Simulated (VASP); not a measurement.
# Ti8O17 (a cell with a defect) in VASP: single point with PBE

Aim: the single point of Ti8O17 (a cell with a defect) with PBE.

Everything below comes from runs of VASP 6.6.1. Logs are shortened: lines on timing, memory, paths and dates and some standing lists are left out, and cuts for length are marked.

## 1. The cell of the first run

The cell holds a defect, 25 atoms: a = 6.567 Å, b = 6.567 Å, c = 5.927 Å, α = 90.00°, β = 90.00°, γ = 90.00°.

## 2. Single point, PBE

The input, INCAR:

```
SYSTEM = Ti8O17
ALGO = Normal ; EDIFF = 1E-6
ENCUT = 1000 ; GGA = PE
GGA_COMPAT = .FALSE. ; ISIF = 2
ISMEAR = -1 ; LASPH = .TRUE.
LCHARG = .TRUE. ; LELF = .TRUE.
LREAL = Auto ; LVHAR = .TRUE.
LWAVE = .FALSE. ; NBANDS = 117
NELM = 120 ; PREC = Accurate
SIGMA = 0.01
```

The input, KPOINTS:

```
k-points
0
G
  1 1 1
  0 0 0
```

The input, POSCAR:

```
Ti8O17
1.0
    4.6435389800      4.6435389800      0.0000000000
   -4.6435389800      4.6435389800      0.0000000000
    0.0000000000      0.0000000000      5.9273749100
Ti O
8 17
Direct
   -0.0143038648      0.4965341357     -0.0400838100
    0.5012982419      0.0138207209     -0.0314052024
    0.0002963267     -0.0026454224      0.2181912504
    0.5121407577      0.5119826111      0.2176079827
   -0.0000741600      0.5079899251      0.4738235147
    0.5031009808      0.0173283596      0.4713073950
   -0.0031489720      0.0128642441      0.7206900065
    0.4961157068      0.5142611645      0.7174565075
    0.1926643093      0.4211964123      0.2222111887
    0.7051718894      0.0116732102      0.2722077600
   -0.0153261263      0.2025981876      0.0168107137
    0.5083073913      0.7187956531      0.0214752510
   -0.0059188688      0.7927243610      0.0221318751
    0.5160328288      0.3094036553      0.0157606653
    0.2920285390      0.0086097999      0.2761881784
    0.8018723527      0.5116459737      0.2637740906
    0.2053252998      0.5074739330      0.7804924833
    0.7029797695      0.0207673535      0.7688430093
   -0.0007054305      0.2158255579      0.5238251841
    0.5226516371      0.7307390996      0.5429051043
   -0.0164336859      0.8038114346      0.5318174840
    0.4938918480      0.3141809170      0.5106182286
    0.2917431950      0.0139946018      0.7781795905
    0.7960903094      0.4993488811      0.7458923240
    0.2417653424      0.6131305401      0.3333302050
```

Potentials or basis: VASP PAW PBE potentials, release 64 (Ti_sv, O_h).

The run is started by

```console
$ cat potpaw_PBE.64/Ti_sv/POTCAR potpaw_PBE.64/O_h/POTCAR > POTCAR
$ mpirun -np 1 vasp_gam > vasp.out
```

OUTCAR:

```text
SYSTEM = Ti8O17
   EDIFF = 1E-6
   ENCUT = 1000
   GGA = PE
   ISIF = 2
   ISMEAR = -1
   LASPH = .TRUE.
   LREAL = Auto
   NELM = 120
   PREC = Accurate

 ion  position               nearest neighbor table
   1  0.986  0.497  0.960-  24 1.78  17 1.79  11 1.96  13 1.98   9 2.12  16 2.17   5 2.88
   2  0.501  0.014  0.969-  18 1.78  23 1.78  12 1.96  14 1.96
   3  0.000  0.997  0.218-  13 1.78  11 1.80  15 1.95  10 1.97
   4  0.512  0.512  0.218-  12 1.79  14 1.79  16 1.92  25 2.02  22 2.17   9 2.18
   5  1.000  0.508  0.474-  16 1.80  25 1.92  19 1.94  21 1.98   9 2.04  24 2.10   1 2.88
   6  0.503  0.017  0.471-  10 1.78  15 1.81  20 1.93  22 1.96  18 2.20
   7  0.997  0.013  0.721-  19 1.77  21 1.77  18 1.95  23 1.97  11 2.15
   8  0.496  0.514  0.717-  20 1.77  22 1.80  17 1.95  24 1.98
   9  0.193  0.421  0.222-  25 1.46   5 2.04   1 2.12   4 2.18
  10  0.705  0.012  0.272-   6 1.78   3 1.97
  11  0.985  0.203  0.017-   3 1.80   1 1.96   7 2.15
  12  0.508  0.719  0.021-   4 1.79   2 1.96
  13  0.994  0.793  0.022-   3 1.78   1 1.98
  14  0.516  0.309  0.016-   4 1.79   2 1.96
  15  0.292  0.009  0.276-   6 1.81   3 1.95
  16  0.802  0.512  0.264-   5 1.80   4 1.92   1 2.17
  17  0.205  0.507  0.780-   1 1.79   8 1.95
  18  0.703  0.021  0.769-   2 1.78   7 1.95   6 2.20
  19  0.999  0.216  0.524-   7 1.77   5 1.94
  20  0.523  0.731  0.543-   8 1.77   6 1.93
  21  0.984  0.804  0.532-   7 1.77   5 1.98
  22  0.494  0.314  0.511-   8 1.80   6 1.96   4 2.17
  23  0.292  0.014  0.778-   2 1.78   7 1.97
  24  0.796  0.499  0.746-   1 1.78   8 1.98   5 2.10
  25  0.242  0.613  0.333-   9 1.46   5 1.92   4 2.02

  LATTYP: Found a simple tetragonal cell.
 ALAT       =     6.5669558029
 C/A-ratio  =     0.9026061828

  Lattice vectors:

 A1 = (   4.6435389800,   4.6435389800,   0.0000000000)
 A2 = (  -4.6435389800,   4.6435389800,   0.0000000000)
 A3 = (   0.0000000000,   0.0000000000,   5.9273749100)

Analysis of symmetry for initial positions (statically):
=====================================================================
 Subroutine PRICEL returns:
 Original cell was already a primitive cell.

 Routine SETGRP: Setting up the symmetry group for a
 simple tetragonal supercell.

 Subroutine GETGRP returns: Found  1 space group operations
 (whereof  1 operations were pure point group operations)
 out of a pool of 16 trial point group operations.

The static configuration has the point symmetry C_1 .

Analysis of symmetry for dynamics (positions and initial velocities):
=====================================================================
 Subroutine PRICEL returns:
 Original cell was already a primitive cell.

 Routine SETGRP: Setting up the symmetry group for a
 simple tetragonal supercell.

 Subroutine GETGRP returns: Found  1 space group operations
 (whereof  1 operations were pure point group operations)
 out of a pool of 16 trial point group operations.

The dynamic configuration has the point symmetry C_1 .

 Subroutine INISYM returns: Found  1 space group operations
 (whereof  1 operations are pure point group operations),
 and found     1 'primitive' translations

----------------------------------------------------------------------------------------

                                     Primitive cell

  volume of cell :     255.6175

  direct lattice vectors                    reciprocal lattice vectors
     4.643538980  4.643538980  0.000000000     0.107676495  0.107676495  0.000000000
    -4.643538980  4.643538980  0.000000000    -0.107676495  0.107676495  0.000000000
     0.000000000  0.000000000  5.927374910     0.000000000  0.000000000  0.168708748

  length of vectors
     6.566955803  6.566955803  5.927374910     0.152277559  0.152277559  0.168708748

  position of ions in fractional coordinates (direct lattice)
     0.985696135  0.496534136  0.959916190
     0.501298242  0.013820721  0.968594798
     0.000296327  0.997354578  0.218191250
     0.512140758  0.511982611  0.217607983
     0.999925840  0.507989925  0.473823515
     0.503100981  0.017328360  0.471307395
[... 17 lines left out ...]
     0.796090309  0.499348881  0.745892324
     0.241765342  0.613130540  0.333330205

  ion indices of the primitive-cell ions
   primitive index   ion index
                 1           1
                 2           2
                 3           3
                 4           4
                 5           5
                 6           6
[... 17 lines left out ...]
                24          24
                25          25

----------------------------------------------------------------------------------------

 KPOINTS: k-points

Automatic generation of k-mesh.
 Grid dimensions read from file:
 generate k-points for:    1    1    1

 Generating k-lattice:

  Cartesian coordinates                     Fractional coordinates (reciprocal lattice)
     0.107676495  0.107676495  0.000000000     1.000000000  0.000000000  0.000000000
    -0.107676495  0.107676495  0.000000000     0.000000000  1.000000000  0.000000000
     0.000000000  0.000000000  0.168708748     0.000000000  0.000000000  1.000000000

  Length of vectors
     0.152277559  0.152277559  0.168708748

  Shift w.r.t. Gamma in fractional coordinates (k-lattice)
     0.000000000  0.000000000  0.000000000

 Subroutine IBZKPT returns following result:
 ===========================================

 Found      1 irreducible k-points:

 Following reciprocal coordinates:
            Coordinates               Weight
  0.000000  0.000000  0.000000      1.000000
   k-points           NKPTS =      1   k-points in BZ     NKDIM =      1   number of bands    NBANDS=    117
   number of dos      NEDOS =    301   number of ions     NIONS =     25
   total plane-waves  NPLWV = 313600
   dimension x,y,z NGX =    70 NGY =   70 NGZ =   64
   dimension x,y,z NGXF=   140 NGYF=  140 NGZF=  128
   ions per type =               8  17
   NGX,Y,Z   is equivalent  to a cutoff of  17.72, 17.72, 17.95 a.u.
   NGXF,Y,Z  is equivalent  to a cutoff of  35.44, 35.44, 35.90 a.u.
 SYSTEM =  Ti8O17
   PREC   = accura    normal or accurate (medium, high low for compatibility)
   ISTART =      0    job   : 0-new  1-cont  2-samecut
   ICHARG =      2    charge: 1-file 2-atom 10-const
   ISPIN  =      1    spin polarized calculation?
   LNONCOLLINEAR =      F non collinear calculations
   LSORBIT =      F    spin-orbit coupling
   LASPH  =      T    aspherical Exc in radial PAW
   ENCUT  = 1000.0 eV  73.50 Ry    8.57 a.u.  16.93 16.93 15.28*2*pi/ulx,y,z
   NELM   =    120;   NELMIN=  2; NELMDL= -5     # of ELM steps
   EDIFF  = 0.1E-05   stopping-criterion for ELM
   LREAL  =      T    real-space projection
   EDIFFG = 0.1E-04   stopping-criterion for IOM
   NSW    =      0    number of steps for IOM
   IBRION =     -1    ionic relax: 0-MD 1-quasi-New 2-CG
   NFREE  =      0    steps in history (QN), initial steepest desc. (CG)
   ISIF   =      2    stress and relaxation
   ISYM   =      2    0-nonsym 1-usesym 2-fastsym
   POTIM  = 0.5000    time-step for ionic-motion
   TEBEG  =    0.0;   TEEND  =   0.0 temperature during run
   PSTRESS=    0.0 pullay stress
   NELECT =     198.0000    total number of electrons
   NUPDOWN=      -1.0000    fix difference up-down
   EMIN   =  10.00;   EMAX   =-10.00  energy-range for DOS
   EFERMI =   0.00;   METHOD = LEGACY
   ISMEAR =    -1;   SIGMA  =   0.01  broadening in eV -4-tet -1-fermi 0-gaus
   EFERMI_NEDOS =   21; number of points for ismear=-14 and -15
   IALGO  =     38    algorithm
   IMIX   =      4    mixing-type and parameters
     AMIX     =   0.40;   BMIX     =  1.00
     AMIX_MAG =   1.60;   BMIX_MAG =  1.00
  volume/ion in A,a.u.               =      10.22        69.00
  Fermi-wavevector in a.u.,A,eV,Ry     =   1.503487  2.841179 30.755608  2.260473
  Thomas-Fermi vector in A             =   2.614591
   LORBIT       =      0    0 simple, 1 ext, 2 COOP (PROOUT), +10 PAW based schemes
   GGA     = PE    functional components
   LHFCALC =     F    Hartree Fock is set to
   AEXX    =    0.0000 exact exchange contribution
   IVDW    =     0    specifies the selected vdW correction
   LEPSILON=     F    determine dielectric tensor
   LRPA    =     F    only Hartree local field effects (RPA)
 non-spin polarized calculation
  energy-cutoff  :     1000.00
  volume of cell :      255.62
 maximum number of plane-waves:      9178
 NGX is ok and might be reduce to    70

 number of electron     197.9999997 magnetization

 Free energy of the ion-electron system (eV)
  ---------------------------------------------------
  ext. energy  EPLUGINS =         0.00000000
  ---------------------------------------------------
  free energy    TOTEN  =      -216.76010452 eV

  energy without entropy =     -216.76010452  energy(sigma->0) =     -216.76010452

 E-fermi :   5.5284     XC(G=0): -11.4361

 val. band max:        5.2232089544   @ k =   0.0000   0.0000   0.0000
 cond. band min:       7.7578744740   @ k =   0.0000   0.0000   0.0000
 fundamental gap:      2.5346655197
 Fermi energy:         5.5284060470

 k-point     1 :       0.0000    0.0000    0.0000
  band No.  band energies     occupation
      1     -51.4014      2.00000
      2     -51.2365      2.00000
      3     -51.1037      2.00000
      4     -51.0967      2.00000
      5     -51.0697      2.00000
      6     -51.0518      2.00000
[... 103 lines left out ...]
    110       8.8961      0.00000
    111       8.9748      0.00000
 [bands above 111 left out]

------------------------ aborting loop because EDIFF is reached ----------------------------------------

  FORCE on cell =-STRESS in cart. coord.  units (eV):
  Direction    XX          YY          ZZ          XY          YZ          ZX
  --------------------------------------------------------------------------------------
  -------------------------------------------------------------------------------------
  Total       14.2901320     15.9561611     27.4562210      2.9229954      3.1483185     -0.8526699
  in kB       89.5686932    100.0111474    172.0920311     18.3209562     19.7332520     -5.3444245
  external PRESSURE =     120.5572906 kB  Pullay stress =       0.0000000 kB

 VOLUME and BASIS-vectors are now :
 -----------------------------------------------------------------------------
  energy-cutoff  :     1000.00
  volume of cell :      255.62
      direct lattice vectors                 reciprocal lattice vectors
     4.643538980  4.643538980  0.000000000     0.107676495  0.107676495  0.000000000
    -4.643538980  4.643538980  0.000000000    -0.107676495  0.107676495  0.000000000
     0.000000000  0.000000000  5.927374910     0.000000000  0.000000000  0.168708748

 POSITION                                       TOTAL-FORCE (eV/Angst)
 -----------------------------------------------------------------------------------
      2.27144      6.88279      5.68978         0.003239     -0.007276      0.068957
      2.26362      2.39197      5.74122        -0.000085     -0.005947      0.087201
     -4.62988      4.63263      1.29330        -0.000410      0.004828      0.090500
      0.00073      4.75556      1.28984         0.005014      0.017053      0.074409
      2.28432      7.00207      2.80853         0.005740     -0.025582      0.077539
      2.25570      2.41663      2.79362        -0.019036     -0.008173      0.068922
[... 17 lines left out ...]
      1.37793      6.01542      4.42118        -0.019130     -0.019371     -0.037434
     -1.72445      3.96974      1.97577        -0.045327      0.101968      0.017192
 -----------------------------------------------------------------------------------
    total drift:                               -0.006963     -0.000256      0.039146

  FREE ENERGIE OF THE ION-ELECTRON SYSTEM (eV)
  ---------------------------------------------------
  free  energy   TOTEN  =      -216.7601045187 eV

  energy  without entropy=     -216.7601045187  energy(sigma->0) =     -216.76010452
```

It took 2.2 min on 1 thread of AMD EPYC 7R13 (Zen 3), shared host; peak memory 0.58 GiB.

What came out:

```yaml
Free_energy: -216.7601 eV
Pressure: 12.1 GPa
Largest_force: 0.113 eV/Å
```

Forces in eV/Å, atoms in the order of the input:
```
Ti   0.003 -0.007  0.069
Ti   0.000 -0.006  0.087
Ti   0.000  0.005  0.090
Ti   0.005  0.017  0.074
Ti   0.006 -0.026  0.078
Ti  -0.019 -0.008  0.069
Ti   0.009 -0.004  0.065
Ti   0.008 -0.006  0.077
O    0.053 -0.062 -0.052
O    0.013  0.014 -0.046
O   -0.015  0.012 -0.032
O   -0.009  0.012 -0.036
O    0.017 -0.018 -0.045
O    0.011 -0.009 -0.038
O   -0.006 -0.003 -0.036
O   -0.019 -0.008 -0.036
O    0.007  0.008 -0.028
O    0.013  0.017 -0.040
O   -0.007  0.007 -0.041
O   -0.008  0.021 -0.038
O    0.007 -0.012 -0.039
O    0.010 -0.012 -0.040
O   -0.013 -0.013 -0.041
O   -0.019 -0.019 -0.037
O   -0.045  0.102  0.017
```

Levels at points of the mesh, in eV from the Fermi level:
| k point | band 97 | band 98 | band 99 | band 100 | band 101 | band 102 |
| --- | --- | --- | --- | --- | --- | --- |
| (0.00, 0.00, 0.00) | -0.84 | -0.50 | -0.31 | 2.23 | 2.41 | 2.73 |

Caveat: the k points lie up to 1.06 Å⁻¹ apart, too coarse for converged energies, forces and pressures.
